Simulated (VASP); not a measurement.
Set up this calculation in VASP 6.6.1, as the native input.

| Quantity | Value |
| --- | --- |
| Task | single point |
| Functional | r2SCAN |
| Potentials or basis | VASP PAW PBE potentials, release 64 (Co, O) |
| Cutoff | 660 eV |
| k mesh | 7 × 7 × 7 |
| Occupations | gaussian, width 0.05 eV |
| Spin | collinear spin, ferromagnetic start |
| Starting moments | [1.1, 0.0] μB |
| Hubbard terms | Co d U = 4.0 eV |
| Dipole correction | no |
| Further INCAR settings | ALGO = Normal; EDIFF = 1e-06; NBANDS = 18 |

Crystal: CoO.

```
Co O
1.0
     2.57053    0.00000    0.00000
     0.00000    2.57053    0.00000
     0.00000    0.00000    2.57053
Co O
1 1
Direct
  0.00000 0.00000 0.00000
  0.50000 0.50000 0.50000
```

These files were run (other wordings do the same):

POSCAR

```
CoO
1.0
    2.5705263100      0.0000000000      0.0000000000
    0.0000000000      2.5705263100      0.0000000000
    0.0000000000      0.0000000000      2.5705263100
Co O
1 1
Direct
    0.0000000000      0.0000000000      0.0000000000
    0.5000000000      0.5000000000      0.5000000000
```

INCAR.step1

```
PREC = Accurate
ENCUT = 660
ISMEAR = 0
SIGMA = 0.05
LREAL = F
LASPH = T
NELM = 200
ISPIN = 2
MAGMOM = 1.1 0
LMAXMIX = 4
LDAU = T
LDAUTYPE = 2
LDAUL = 2 -1
LDAUU = 4 0
LDAUJ = 0 0
NBANDS = 18
GGA = PE
ALGO = Normal
EDIFF = 1E-5
LWAVE = T
LCHARG = F
GGA_COMPAT = F
```

INCAR.step2

```
PREC = Accurate
ENCUT = 660
EDIFF = 1E-6
ISMEAR = 0
SIGMA = 0.05
LREAL = F
LASPH = T
NELM = 200
ALGO = Normal
ISIF = 2
LWAVE = F
LCHARG = F
ISPIN = 2
MAGMOM = 1.1 0
LORBIT = 11
LMAXMIX = 4
LDAU = T
LDAUTYPE = 2
LDAUL = 2 -1
LDAUU = 4 0
LDAUJ = 0 0
LDAUPRINT = 1
METAGGA = R2SCAN
LMIXTAU = T
NBANDS = 18
ISTART = 1
GGA_COMPAT = F
```

KPOINTS

```
Automatic mesh
0
Gamma
  7 7 7
```

Potentials or basis: VASP PAW PBE potentials, release 64 (Co, O).

Command:

```sh
$ cat potpaw_PBE.64/Co/POTCAR potpaw_PBE.64/O/POTCAR > POTCAR
$ cp INCAR.step1 INCAR
$ mpirun -np 1 vasp_std > vasp.out
$ cp INCAR.step2 INCAR
$ mpirun -np 1 vasp_std > vasp.out
```

Results of the run:

The pressure is 11.8 GPa. The band gap on the k mesh is 2.46 eV (least direct gap 3.25 eV), the net moment is 3.00 μB per cell and the site moments are Co +2.78; O +0.22 μB. The valence electrons inside the program's atomic spheres are Co 7.83; O 5.06.

Caveat: the cell stands under pressure; the PAW data sets were made with another functional, which shifts forces and pressure a little; an odd mesh through Γ misses points on the zone boundary, where band edges can lie; a cell with one magnetic atom can't hold antiferromagnetic order, which such compounds often take.

Run time: 30 s on 1 thread of Intel Xeon 8481C (shared host), peak memory 0.17 GiB.
